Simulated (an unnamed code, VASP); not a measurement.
**One calculation of TaS2, two programs**

INCAR

```
SYSTEM = TaS2
  PREC = Accurate
  ENCUT = 400
  EDIFF = 1E-6
  ISMEAR = 0
  SIGMA = 0.04
  LREAL = .False.
  LASPH = .True.
  NELM = 120
  ALGO = Normal
  ISIF = 2
  LWAVE = .False.
  LCHARG = .False.
  LDIPOL = .True.
  IDIPOL = 3
  DIPOL = 0.5 0.5 0.376
  GGA = PS
  IVDW = 13
  NBANDS = 18
  GGA_COMPAT = .False.
  NELMDL = -8
```

The input KPOINTS:

```
regular mesh
0
Gamma
  12 12 1
  0 0 0
```

File POSCAR:

```
TaS2
1.0
    3.2376258951      0.0000000000      0.0000000000
   -1.6188129476      2.8038662731      0.0000000000
    0.0000000000      0.0000000000     24.5200000000
S Ta
2 1
Direct
    0.6666666667      0.3333333333      0.3118412616
    0.6666666667      0.3333333333      0.4403434460
    0.3333333333      0.6666666667      0.3762068851
```

Input for the unnamed code:

```yaml
crystal:
  lattice:
    - [3.237625864, 0.0, 0.0]
    - [-1.618812932, 2.8038662462, 0.0]
    - [0.0, 0.0, 24.52]
  atoms:
    - { symbol: S, position: [0.6666666667, 0.3333333333, 0.3118412612] }
    - { symbol: Ta, position: [0.3333333333, 0.6666666667, 0.3762068851] }
    - { symbol: S, position: [0.6666666667, 0.3333333333, 0.440343446] }
basis:
  ecutwfc: 420
kpoints:
  mp_grid: { grid: [12, 12, 1] }
hamiltonian:
  xc: pbesol
  dispersion: d4
  pseudopotentials: { kind: paw, paw: { folder: soft_1 } }
scf:
  occupations: { method: gaussian, width: 0.04 }
  n_extra_bands: 7
  max_iter: 160
output:
  forces: true
  eigenvalues: true
  write_density: true
  write_potential: true
  elf: true
  volumetric_format: npy
efield:
  axis: 3
  dipole_correction: true
```

Alike in both runs: task single point; functional PBEsol; dispersion D4; k mesh 12 × 12 × 1; occupations gaussian, width 0.04 eV; no spin polarisation.

```csv
,VASP,unnamed code
version,VASP 6.6.1,unnamed code
potentials or method,"VASP PAW PBE potentials, release 64 (S, Ta_pv), cutoff 400 eV","scalar-relativistic, plane waves, PAW"
valence electrons in the cell,23,25
```

```csv
,VASP,unnamed code,unnamed code less VASP
gap on the k mesh at the Fermi level (eV),none,none,-
rms of the force components (eV/Å),0.030,0.030,+0.0002
```

VASP's potentials were made for PBE, not for PBEsol, and the unnamed code warns of the same on its side. A gap of «none» marks a metal or a gap that the smearing closes. VASP's potentials hold 23 valence electrons a cell and the unnamed code's 25, so a difference there can come from the potentials and not from the codes. The unnamed code's warnings: xc potential rough in thin density.

Neither program's run includes spin-orbit coupling.

Time and hardware:

|  | unnamed code | VASP |
| --- | --- | --- |
| wall time | 8.1 s | not given |
| run on | 2 threads | 1 core |
| processor | Intel Xeon Platinum 8375C (Ice Lake) | AMD EPYC 7R13 (Zen 3) |
| launch command | `dft run input.yaml --threads 2 --pin off --max-ram 5120MiB --backend cpu --events-out ev --progress --plain --runs-dir out` | `mpirun -np 1 vasp_std > vasp.out` |

Each time is that of a single run on a shared host, so it is rough. A run may also have computed things that aren't shown. The unnamed code was a development build.
